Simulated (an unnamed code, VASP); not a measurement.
# C: VASP beside the unnamed code

File POSCAR:

```
C
1.0
    2.4562275060      0.0000000000      0.0000000000
   -1.2281137530      2.1271554177      0.0000000000
    0.0000000000      0.0000000000     24.1339601687
C
4
Direct
    0.6666666667      0.3333333333      0.5704754400
    0.3333333333      0.6666666667      0.4295245600
    0.0000000000      0.0000000000      0.4295312300
    0.0000000000      0.0000000000      0.5704687700
```

INCAR.step1

```
SYSTEM = C
PREC = Accurate ; ENCUT = 520
EDIFF = 1E-5 ; ISMEAR = -1
SIGMA = 0.05 ; LREAL = .FALSE.
LASPH = .TRUE. ; NELM = 60
ALGO = Normal ; ISIF = 2
LWAVE = .TRUE. ; LCHARG = .FALSE.
NBANDS = 16 ; GGA = PE
```

The input INCAR.step2:

```
SYSTEM = C
PREC = Accurate ; ENCUT = 520
EDIFF = 1E-6 ; ISMEAR = -1
SIGMA = 0.05 ; LREAL = .FALSE.
LASPH = .TRUE. ; NELM = 60
ALGO = Normal ; ISIF = 2
LWAVE = .FALSE. ; LCHARG = .FALSE.
GGA = PE ; LHFCALC = .TRUE.
AEXX = 0.25 ; HFSCREEN = 0.3
PRECFOCK = Normal ; NBANDS = 16
ISTART = 1
```

The input KPOINTS:

```
regular mesh
0
G
  6 6 1
  0 0 0
```

File input:

```
crystal:
  lattice:
    - [2.456227506, 0.0, 0.0]
    - [-1.228113753, 2.1271554177, 0.0]
    - [0.0, 0.0, 24.1339601687]
  atoms:
    - { symbol: C, position: [0.6666666667, 0.3333333333, 0.57047544] }
    - { symbol: C, position: [0.3333333333, 0.6666666667, 0.42952456] }
    - { symbol: C, position: [0.0, 0.0, 0.42953123] }
    - { symbol: C, position: [0.0, 0.0, 0.57046877] }
hamiltonian:
  xc: { exchange: pbe, correlation: pbe, exx: { coeff: 0.25, omega: 0.3 } }
  pseudopotentials: { kind: paw }
kpoints:
  mp_grid: { grid: [6, 6, 1] }
scf:
  occupations: { method: fermi_dirac, width: 0.05 }
output:
  forces: true
  stress: true
  eigenvalues: true
```

Alike in both runs: task single point; functional PBE-based screened hybrid with a share of 0.25 of exact exchange and HFSCREEN = 0.3; k mesh 6 × 6 × 1; occupations fermi-dirac, width 0.05 eV; no spin polarisation.

```csv
,VASP,unnamed code
version,VASP 6.6.1,unnamed code
potentials or method,"VASP PAW PBE potentials, release 64 (C)",unnamed-code PAW
plane-wave cutoff (eV),520,420
valence electrons in the cell,16,16
```

|  | VASP | unnamed code | unnamed code less VASP |
| --- | --- | --- | --- |
| gap on the k mesh at the Fermi level (eV) | none | none | - |
| rms of the force components (eV/Å) | 0.024 | 0.024 | 0.0000 |

VASP's potentials were made for PBE, not for PBE-based screened hybrid. Atom by atom the forces differ by 0.000 eV/Å (rms over components). A gap of «none» marks a metal or a gap that the smearing closes.

The k mesh is coarse, so the values compare programs but aren't converged.

Cost of the runs:

- unnamed code: 11 s of wall time on 1 NVIDIA H100 GPU, with 2 threads of an AMD EPYC 7R13 (Zen 3).

Each run was timed once on a host shared with other jobs, which can slow it. A run may also have computed things that aren't shown. The unnamed code was a development build. These times show the scale of the cost.
